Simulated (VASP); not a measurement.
Input of a VASP 6.6.1 run:

INCAR

```
SYSTEM = Ti8O17
PREC = Accurate ; ENCUT = 520
EDIFF = 1E-6 ; ISMEAR = -1
SIGMA = 0.01 ; LREAL = .False.
LASPH = .True. ; NELM = 120
ALGO = Normal ; ISIF = 2
LWAVE = .False. ; LCHARG = .False.
GGA = PE ; NELECT = 200.0
NBANDS = 117 ; GGA_COMPAT = .False.
```

KPOINTS

```
Automatic mesh
0
Gamma
  1 1 1
  0.25 0.25 0.25
```

POSCAR

```
Ti8O17
1.0
    0.0000000000     -7.5970067500      0.0000000000
    7.5970067500      0.0000000000      0.0000000000
   -1.8992516900      1.8992516900      4.8515712600
Ti O
8 17
Direct
   -0.0051510871     -0.0078465350     -0.0109139451
    0.3412236360      0.1222601059      0.5167403131
   -0.0018284774      0.4937607397     -0.0015263646
    0.3841105343      0.6375662959      0.5184747592
    0.5095848197      0.0234180038      0.0590035599
    0.9245046155      0.1183494821      0.5076020321
    0.4951416357      0.5048939422      0.0006446915
    0.8733771295      0.6068665778      0.4944451807
    0.4984336021      0.2466875089      0.9539952151
    0.0903503473     -0.0378756473      0.3377561447
    0.2683320933      0.0621334999      0.1104323153
    0.4344053026      0.4173652297      0.6068921017
    0.4703698179      0.7455713513      0.9379095849
    0.1036005050      0.5842742030      0.4165227733
    0.2756953073      0.5467576030      0.1143246250
    0.4082680135      0.9107922793      0.6184857578
    0.9683478940      0.2318191900      0.9284162663
    0.6025053626      0.0951241536      0.4280558960
    0.7834461659      0.0365897902      0.1048790986
    0.8610925787      0.3896128880      0.5719674087
    0.9834115655      0.7113600482      0.8870476804
    0.6048665651      0.6228277015      0.4187774560
    0.7749102347      0.5413709336      0.0874192234
    0.9039426249      0.8960877138      0.5976112492
    0.1626843244      0.2633354077      0.6420514999
```

Potentials or basis: VASP PAW PBE potentials, release 64 (Ti_sv, O).

Launch:

```console
$ cat potpaw_PBE.64/Ti_sv/POTCAR potpaw_PBE.64/O/POTCAR > POTCAR
$ mpirun -np 1 vasp_std > vasp.out
```

**Question.** Estimate the largest force.

**Answer.** 0.097 eV/Å.

Forces on the atoms (eV/Å):
```
Ti   0.003 -0.009 -0.025
Ti   0.033 -0.071 -0.002
Ti   0.000 -0.015 -0.007
Ti   0.019  0.020  0.005
Ti  -0.002 -0.018 -0.063
Ti  -0.008  0.087 -0.015
Ti   0.014 -0.008  0.010
Ti   0.042  0.009 -0.007
O   -0.010 -0.001  0.001
O   -0.062 -0.008  0.020
O    0.019 -0.004 -0.022
O   -0.040 -0.015 -0.031
O   -0.007  0.004  0.009
O   -0.004 -0.023  0.024
O    0.004  0.000 -0.012
O   -0.027 -0.012  0.012
O   -0.018  0.006  0.008
O   -0.004 -0.023  0.094
O    0.001  0.043 -0.028
O   -0.037  0.019 -0.009
O    0.026 -0.001  0.031
O    0.010 -0.003  0.007
O    0.012  0.037 -0.015
O   -0.029  0.004 -0.041
O    0.066 -0.017  0.054
```

Caveat: the k points lie up to 1.28 Å⁻¹ apart, too coarse for converged energies, forces and pressures; the cell carries a net charge on a neutralising background, which shifts energy and pressure.

Cost: the PBE single point behind this (25 atoms in its input) took 1.7 min (wall time) on one MPI rank of Intel Xeon (Emerald Rapids). The host was shared with other jobs.
